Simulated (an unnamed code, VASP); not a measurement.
**H6C2SO2: VASP beside the unnamed code**

```
H C S O
1.0
     3.58134   -3.97843    0.00000
     3.58134    3.97843    0.00000
     0.00000    0.00000    7.20329
H C S O
12 4 2 4
Direct
  0.79520 0.20480 0.56768
  0.20480 0.79520 0.06768
  0.20480 0.79520 0.43232
  0.79520 0.20480 0.93232
  0.76445 0.48747 0.43677
  0.23555 0.51253 0.93677
  0.48747 0.76445 0.56323
  0.51253 0.23555 0.06323
  0.23555 0.51253 0.56323
  0.76445 0.48747 0.06323
  0.51253 0.23555 0.43677
  0.48747 0.76445 0.93677
  0.71613 0.28387 0.44319
  0.28387 0.71613 0.94319
  0.28387 0.71613 0.55681
  0.71613 0.28387 0.05681
  0.85401 0.14599 0.25000
  0.14599 0.85401 0.75000
  0.12517 0.22335 0.25000
  0.87483 0.77665 0.75000
  0.22335 0.12517 0.75000
  0.77665 0.87483 0.25000
```

Alike in both runs: task relaxation of cell and atoms; functional PBE; dispersion D3(BJ); k mesh 4 × 4 × 4; occupations gaussian, width 0.02 eV; no spin polarisation.

```csv
,VASP,unnamed code
version,VASP 6.6.1,unnamed code
potentials or method,"VASP PAW PBE potentials, release 64 (H, C, S, O)","scalar-relativistic, plane waves, PAW"
plane-wave cutoff (eV),600,420
valence electrons in the cell,64,64
```

The unnamed code gave:

| Item | Value |
| --- | --- |
| gap on the k mesh at the Fermi level, each at its own relaxed structure (eV) | 6.22 |
| relaxed volume (Å³/atom) | 9.38 |
| relaxed length of the cell vector where the two differ most in proportion (Å) | 5.353 |

Question: What did VASP give for the same quantities?

Answer: gap on the k mesh at the Fermi level, each at its own relaxed structure (eV): 6.28; relaxed volume (Å³/atom): 9.12; relaxed length of the cell vector where the two differ most in proportion (Å): 5.303.

Cost of the runs:

|  | VASP | unnamed code |
| --- | --- | --- |
| wall time | not given | 23 s |
| run on | 1 core | 8 threads |
| processor | Intel Xeon 6975P-C (Granite Rapids) | Arm Neoverse V2 |
| launch command | `mpirun -np 1 vasp_std > vasp.out` | `dft run input.yaml --threads 8 --pin off --max-ram 22528MiB --backend cpu --events-out ev --progress --plain --runs-dir out` |

Each run was timed once on a shared host, so it is rough. The unnamed code's time covers its whole relaxation, of 10 steps. The unnamed code was a development build. These times show the scale of the cost.
